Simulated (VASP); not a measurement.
# Si2W (I4/mmm) in VASP: settings compared, part 2 of 2

VASP 6.6.1.

## 5. Single point, PBE-based screened hybrid with 35 % exact exchange

Input file POSCAR:

```
Si2W
1.0
   -1.6069000000      1.6069000000      3.9149500000
    1.6069000000     -1.6069000000      3.9149500000
    1.6069000000      1.6069000000     -3.9149500000
W Si
1 2
Direct
    0.0000000000      0.0000000000      0.0000000000
    0.6653000000      0.6653000000      0.0000000000
    0.3347000000      0.3347000000      0.0000000000
```

Input file INCAR.step1:

```
SYSTEM = Si2W
ALGO     = Normal         ! electronic algorithm
EDIFF    = 1E-5           ! SCF threshold, eV
ENCUT    = 450            ! plane-wave cutoff, eV
GGA      = PE             ! functional
GGA_COMPAT= .FALSE.      
ISIF     = 2              ! what is computed and relaxed
ISMEAR   = -1             ! smearing method
KPAR     = 8            
LASPH    = .TRUE.         ! aspherical terms in the spheres
LREAL    = .FALSE.        ! projectors in reciprocal space
LWAVE    = .TRUE.         ! write WAVECAR
NBANDS   = 18             ! bands
NELM     = 120            ! most SCF steps
PREC     = Accurate       ! precision mode
SIGMA    = 0.05           ! smearing width, eV
```

Input file INCAR.step2:

```
SYSTEM = Si2W
AEXX     = 0.35           ! exact-exchange fraction
ALGO     = Normal         ! electronic algorithm
EDIFF    = 1E-6           ! SCF threshold, eV
ENCUT    = 450            ! plane-wave cutoff, eV
GGA      = PE             ! functional
GGA_COMPAT= .FALSE.      
HFSCREEN = 0.2078699      ! screening, 1/A
ISIF     = 2              ! what is computed and relaxed
ISMEAR   = -1             ! smearing method
ISTART   = 1            
KPAR     = 8            
LASPH    = .TRUE.         ! aspherical terms in the spheres
LCHARG   = .TRUE.         ! write CHGCAR
LHFCALC  = .TRUE.         ! exact exchange
LREAL    = .FALSE.        ! projectors in reciprocal space
LVHAR    = .TRUE.       
LWAVE    = .FALSE.        ! write WAVECAR
NBANDS   = 18             ! bands
NELM     = 120            ! most SCF steps
PREC     = Accurate       ! precision mode
PRECFOCK = Normal       
SIGMA    = 0.05           ! smearing width, eV
```

Input file KPOINTS:

```
k-points
0
G
  7 7 7
  0 0 0
```

Potentials or basis: VASP PAW PBE potentials, release 64 (W_sv, Si).

On the command line:

```bash
cat potpaw_PBE.64/W_sv/POTCAR potpaw_PBE.64/Si/POTCAR > POTCAR
cp INCAR.step1 INCAR
mpirun -np 8 vasp_std > vasp.out
cp INCAR.step2 INCAR
mpirun -np 8 vasp_std > vasp.out
```

OUTCAR:

```text
SYSTEM = Si2W
   AEXX = 0.35
   EDIFF = 1E-6
   ENCUT = 450
   GGA = PE
   HFSCREEN = 0.2078699
   ISIF = 2
   ISMEAR = -1
   ISTART = 1
   LASPH = .TRUE.
   LHFCALC = .TRUE.
   LREAL = .FALSE.
   NELM = 120
   PREC = Accurate
   PRECFOCK = Normal

 ion  position               nearest neighbor table
   1  0.000  0.000  0.000-   2 2.62   2 2.62   2 2.62   3 2.62   2 2.62   3 2.62   3 2.62   3 2.62
                             2 2.62   3 2.62
   2  0.665  0.665  0.000-   3 2.59   1 2.62   1 2.62   1 2.62   1 2.62   1 2.62   3 2.63   3 2.63
                             3 2.63   3 2.63
[... 713 lines left out ...]
  --------------------------------------------------------------------------------------
  -------------------------------------------------------------------------------------
  Total       -1.1638489     -1.1638489     -1.6459810      0.0000000      0.0000000      0.0000000
  in kB      -46.1151119    -46.1151119    -65.2186012      0.0000000      0.0000000      0.0000000
  external PRESSURE =     -52.4829416 kB  Pullay stress =       0.0000000 kB

 VOLUME and BASIS-vectors are now :
 -----------------------------------------------------------------------------
  energy-cutoff  :      450.00
  volume of cell :       40.44
      direct lattice vectors                 reciprocal lattice vectors
    -1.606900000  1.606900000  3.914950000     0.000000000  0.311158131  0.127715552
     1.606900000 -1.606900000  3.914950000     0.311158131  0.000000000  0.127715552
     1.606900000  1.606900000 -3.914950000     0.311158131  0.311158131  0.000000000

 POSITION                                       TOTAL-FORCE (eV/Angst)
 -----------------------------------------------------------------------------------
      0.00000      0.00000      0.00000        -0.000000     -0.000000     -0.000000
      0.00000      0.00000      5.20923         0.000000      0.000000     -0.188113
      0.00000      0.00000      2.62067        -0.000000     -0.000000      0.188113
 -----------------------------------------------------------------------------------
    total drift:                               -0.000000      0.000000     -0.000000

  FREE ENERGIE OF THE ION-ELECTRON SYSTEM (eV)
  ---------------------------------------------------
  free  energy   TOTEN  =       -30.2734571551 eV

  energy  without entropy=      -30.2725163311  energy(sigma->0) =      -30.27298674
```

OUTCAR.step1:

```text
SYSTEM = Si2W
   EDIFF = 1E-5
   ENCUT = 450
   GGA = PE
   ISIF = 2
   ISMEAR = -1
   LASPH = .TRUE.
[... 731 lines left out ...]
      0.00000      0.00000      0.00000        -0.000000     -0.000000      0.000000
      0.00000      0.00000      5.20923         0.000000      0.000000      0.040872
      0.00000      0.00000      2.62067        -0.000000     -0.000000     -0.040872
 -----------------------------------------------------------------------------------
    total drift:                               -0.000000      0.000000      0.000000

  FREE ENERGIE OF THE ION-ELECTRON SYSTEM (eV)
  ---------------------------------------------------
  free  energy   TOTEN  =       -24.8102911614 eV

  energy  without entropy=      -24.8079657798  energy(sigma->0) =      -24.80912847
```

OSZICAR.step1:

```text
N       E                     dE             d eps       ncg     rms          rms(c)
DAV:   1     0.118234692597E+03    0.11823E+03   -0.99527E+03  1440   0.111E+03
DAV:   2    -0.215857683055E+02   -0.13982E+03   -0.13647E+03  1662   0.298E+02
DAV:   3    -0.256371040042E+02   -0.40513E+01   -0.40095E+01  1808   0.466E+01
DAV:   4    -0.256699915332E+02   -0.32888E-01   -0.32854E-01  1692   0.444E+00
DAV:   5    -0.256703531709E+02   -0.36164E-03   -0.36163E-03  1714   0.490E-01    0.254E+01
DAV:   6    -0.249130987349E+02    0.75725E+00   -0.35008E+00  1544   0.132E+01    0.875E+00
DAV:   7    -0.248329175621E+02    0.80181E-01   -0.23714E-01  1536   0.271E+00    0.459E+00
DAV:   8    -0.248107743317E+02    0.22143E-01   -0.43051E-02  1598   0.163E+00    0.331E-01
DAV:   9    -0.248103836060E+02    0.39073E-03   -0.11079E-03  1672   0.257E-01    0.195E-01
DAV:  10    -0.248102970178E+02    0.86588E-04   -0.27157E-04  1700   0.140E-01    0.406E-02
DAV:  11    -0.248102911614E+02    0.58564E-05   -0.34535E-05  1558   0.420E-02
   1 F= -.24810291E+02 E0= -.24809128E+02  d E =-.232538E-02
```

It took 23 min on 8 MPI ranks of AMD EPYC 9R45 (Zen 5), shared host; peak memory 0.29 GiB.

What came out:

| Item | Value |
| --- | --- |
| Free energy | -30.2735 eV |
| Pressure | -5.2 GPa |
| Largest force | 0.188 eV/Å |
| Band gap on the k mesh | zero (bands 11 and 12 overlap by 1.00 eV) |

Forces in eV/Å, atoms in the order of the input:
```
W    0.000  0.000  0.000
Si   0.000  0.000 -0.188
Si   0.000  0.000  0.188
```

Levels at points of the mesh, in eV from the Fermi level:
```tsv
k point	band 8	band 9	band 10	band 11	band 12	band 13	band 14	band 15
(0.00, 0.00, 0.00)	-3.70	-3.52	-3.52	0.72	3.30	3.62	3.62	3.64
```

Caveat: the cell stands under tension; the PAW data sets were made with another functional, which shifts forces and pressure a little; spin-orbit coupling is left out, which moves the levels of the heavy elements.

## 6. The runs side by side

```csv
task,level,U,cell,k mesh,cutoff (eV),grid for exact exchange (PRECFOCK),share of exact exchange,second try,screening parameter,gap on the mesh (eV),pressure (GPa),relaxed volume (Å³/atom),largest force (eV/Å)
relaxation of cell and atoms,BLYP+D3(BJ),-,relaxed,12 × 12 × 12,600,-,-,-,-,none,0.0,13.30,-
relaxation of cell and atoms,BLYP+D4,-,relaxed,12 × 12 × 12,600,-,-,-,-,none,0.0,13.52,0.01
relaxation of cell and atoms,PBEsol+U,W d U = 5.0 eV,relaxed,12 × 12 × 12,600,-,-,-,-,none,-0.1,13.68,-
single point,PBE-based screened hybrid with 35 % exact exchange,-,as given,7 × 7 × 7,450,Normal,0.35,timeout,0.20787 1/Å,none,-5.2,-,0.19
```

Alike in all rows: potentials or basis VASP PAW PBE potentials, release 64 (W_sv, Si); no spin polarisation; smearing fermi-dirac 0.05 eV.

Caveats: the PAW data sets were made with another functional, which shifts forces and pressure a little; spin-orbit coupling is left out, which moves the levels of the heavy elements; the dispersion term is far too large for a dense solid, which distorts pressure and volume (at least some runs); U without spin polarisation on a metal has little footing (at least some runs); the U is typed as a test and isn't derived for this compound (at least some runs); the cell stands under tension (at least some runs).

Absolute energies hang on the potentials; compare differences alone.
